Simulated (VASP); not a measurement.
The system is Sc4BP3.

```
CELL_PARAMETERS angstrom
5.19965 0.00000 0.00000
0.00000 5.19965 0.00000
0.00000 0.00000 5.19965
ATOMIC_POSITIONS crystal
Sc 0.50000 0.00000 0.00000
Sc 0.00000 0.50000 0.00000
Sc 0.00000 0.00000 0.50000
Sc 0.50000 0.50000 0.50000
B 0.00000 0.00000 0.00000
P 0.00000 0.50000 0.50000
P 0.50000 0.00000 0.50000
P 0.50000 0.50000 0.00000
```

The cell was generated, and may not be a known phase.

| Property | Result |
| --- | --- |
| Program | VASP 6.6.1 |
| Task | relaxation of cell and atoms |
| Functional | PBE |
| Potentials or basis | VASP PAW PBE potentials, release 64 (Sc_sv, B, P) |
| Cutoff | 500 eV |
| k mesh | 3 × 3 × 3 |
| Occupations | gaussian, width 0.2 eV |
| Spin | no spin polarisation |

At the start: pressure 2.4 GPa; volume 17.57 Å³/atom.

Task: Where does the relaxation end?

Result: Over 3 steps the energy falls by 3.1 meV/atom and the volume is 18.00 Å³/atom (+2.4 %); space group Pm-3m (No. 221, to 0.1 Å) before and after.

The path:
```tsv
step	energy change (eV)	largest force (eV/Å)	pressure (GPa)	volume (Å³)
1	0.0000	0.0000	2.39	140.58
2	-0.0173	0.0000	-1.26	145.98
3	-0.0251	0.0000	0.00	144.01
```

Final structure:
```cif
data_structure
_symmetry_space_group_name_H-M 'P 1'
_symmetry_Int_Tables_number 1
_cell_length_a 5.2416
_cell_length_b 5.2416
_cell_length_c 5.2416
_cell_angle_alpha 90.000
_cell_angle_beta 90.000
_cell_angle_gamma 90.000
_cell_volume 144.01
loop_
_atom_site_label
_atom_site_type_symbol
_atom_site_fract_x
_atom_site_fract_y
_atom_site_fract_z
_atom_site_occupancy
Sc1 Sc 0.50000 0.00000 0.00000 1
Sc2 Sc 0.00000 0.50000 0.00000 1
Sc3 Sc 0.00000 0.00000 0.50000 1
Sc4 Sc 0.50000 0.50000 0.50000 1
B1 B 0.00000 0.00000 0.00000 1
P1 P 0.00000 0.50000 0.50000 1
P2 P 0.50000 0.00000 0.50000 1
P3 P 0.50000 0.50000 0.00000 1
```

Caveat: the k points lie up to 0.40 Å⁻¹ apart in the final cell.

Time and hardware: the PBE cell relaxation behind this (8 atoms in its input) needed 1.9 min (wall time) on one MPI rank of Intel Xeon (Emerald Rapids). The command was `mpirun -np 1 vasp_std > vasp.out`. The host was shared, so the time is rough.
